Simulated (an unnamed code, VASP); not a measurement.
# BaO in VASP and in the unnamed code

The input POSCAR:

```
BaO
1.0
    0.0000000000      2.6821317402      2.6821317402
    2.6821317402      0.0000000000      2.6821317402
    2.6821317402      2.6821317402      0.0000000000
Ba O
1 1
Direct
    0.0000000000      0.0000000000      0.0000000000
    0.5000000000      0.5000000000      0.5000000000
```

The input INCAR.step1:

```
SYSTEM = BaO
  PREC = Accurate
  ENCUT = 520
  EDIFF = 1E-5
  ISMEAR = 0
  SIGMA = 0.01
  LREAL = .FALSE.
  LASPH = .TRUE.
  NELM = 120
  ALGO = Normal
  ISIF = 2
  LWAVE = .TRUE.
  LCHARG = .FALSE.
  GGA = PE
  NBANDS = 15
  GGA_COMPAT = .FALSE.
```

File INCAR.step2:

```
SYSTEM = BaO
  PREC = Accurate
  ENCUT = 520
  EDIFF = 1E-6
  ISMEAR = 0
  SIGMA = 0.01
  LREAL = .FALSE.
  LASPH = .TRUE.
  NELM = 120
  ALGO = Normal
  ISIF = 2
  LWAVE = .FALSE.
  LCHARG = .FALSE.
  GGA = PE
  LHFCALC = .TRUE.
  HFSCREEN = 0.2079
  PRECFOCK = Normal
  ISTART = 1
  NBANDS = 15
  GGA_COMPAT = .FALSE.
```

Contents of KPOINTS:

```
regular mesh
0
G
  6 6 6
  0 0 0
```

Input for the unnamed code:

```yaml
crystal:
  lattice:
    - [0.0, 2.6821317402, 2.6821317402]
    - [2.6821317402, 0.0, 2.6821317402]
    - [2.6821317402, 2.6821317402, 0.0]
  atoms:
    - { symbol: Ba, position: [0.0, 0.0, 0.0] }
    - { symbol: O, position: [0.5, 0.5, 0.5] }
kpoints:
  mp_grid: { grid: [6, 6, 6] }
  band_path:
    path:
      - [0.0, 0.0, 0.0]
      - [0.5, 0.0, 0.5]
      - [0.625, 0.25, 0.625]
      - [0.375, 0.375, 0.75]
      - [0.5, 0.5, 0.5]
      - [0.5, 0.25, 0.75]
    npoints: 1
hamiltonian:
  xc: hse06
scf:
  occupations: { method: fixed }
  n_extra_bands: 4
output:
  forces: true
  stress: true
  eigenvalues: true
```

Change from the starting cell: hydrostatic strain -3.2%.

Alike in both runs: task single point; functional HSE06; k mesh 6 × 6 × 6; no spin polarisation.

|  | VASP | unnamed code |
| --- | --- | --- |
| version | VASP 6.6.1 | unnamed code |
| potentials or method | VASP PAW PBE potentials, release 64 (Ba_sv, O) | plane waves, PAW |
| plane-wave cutoff (eV) | 520 | 420 |
| occupations | gaussian, width 0.01 eV | fixed |
| valence electrons in the cell | 16 | 16 |

The unnamed code gave:

```
gap on the k mesh at the Fermi level (eV) : 2.93
pressure (GPa)                            : 8.6
```

Which values does VASP return?

gap on the k mesh at the Fermi level (eV): 2.85; pressure (GPa): 10.9.

The unnamed code's warnings: stress exchange threshold loose, stress scf threshold loose.

Spin-orbit coupling is off throughout.
